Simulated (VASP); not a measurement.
A run of VASP 6.6.1 is set up as follows.

The input POSCAR:

```
Ag
1.0
    2.9762881598      0.0000000000      0.0000000000
   -1.4881440799      2.5775411553      0.0000000000
    0.0000000000      0.0000000000      4.7478463288
Ag
2
Direct
    0.3333333333      0.6666666667      0.2500000000
    0.6666666667      0.3333333333      0.7500000000
```

File INCAR.step1:

```
SYSTEM = Ag
  PREC = Accurate
  ENCUT = 520
  ISMEAR = 0
  SIGMA = 0.15
  LREAL = .False.
  LASPH = .True.
  NELM = 60
  NBANDS = 18
  GGA = PE
  ALGO = Normal
  EDIFF = 1E-4
  LWAVE = .True.
  LCHARG = .False.
```

INCAR.step2

```
SYSTEM = Ag
  PREC = Accurate
  ENCUT = 520
  EDIFF = 1E-6
  ISMEAR = 0
  SIGMA = 0.15
  LREAL = .False.
  LASPH = .True.
  NELM = 60
  ALGO = Normal
  ISIF = 2
  LWAVE = .False.
  LCHARG = .True.
  METAGGA = R2SCAN
  LMIXTAU = .True.
  LELF = .True.
  LVHAR = .True.
  NBANDS = 18
  ISTART = 1
```

The input KPOINTS:

```
regular mesh
0
Gamma
  24 24 14
  0 0 0
```

Potentials or basis: VASP PAW PBE potentials, release 64 (Ag).

Launch:

```sh
$ cat potpaw_PBE.64/Ag/POTCAR > POTCAR
$ cp INCAR.step1 INCAR
$ mpirun -np 1 vasp_std > vasp.out
$ cp INCAR.step2 INCAR
$ mpirun -np 1 vasp_std > vasp.out
```

(1) What does it give for the band gap on the k mesh?

(2) What does it give for the pressure?

Results:

(1) zero (bands 11 and 12 overlap by 7.63 eV).

(2) -4.3 GPa.

Caveat: the cell differs from its parent crystal (strain +0.025 along x and y, +0.000 along z); the cell stands under tension; the PAW data sets were made with another functional, which shifts forces and pressure a little.

Cost: the r2SCAN single point behind this (2 atoms in its input) needed 12 min on one MPI rank of Intel Xeon 8259CL. The host was shared, so the time is rough.
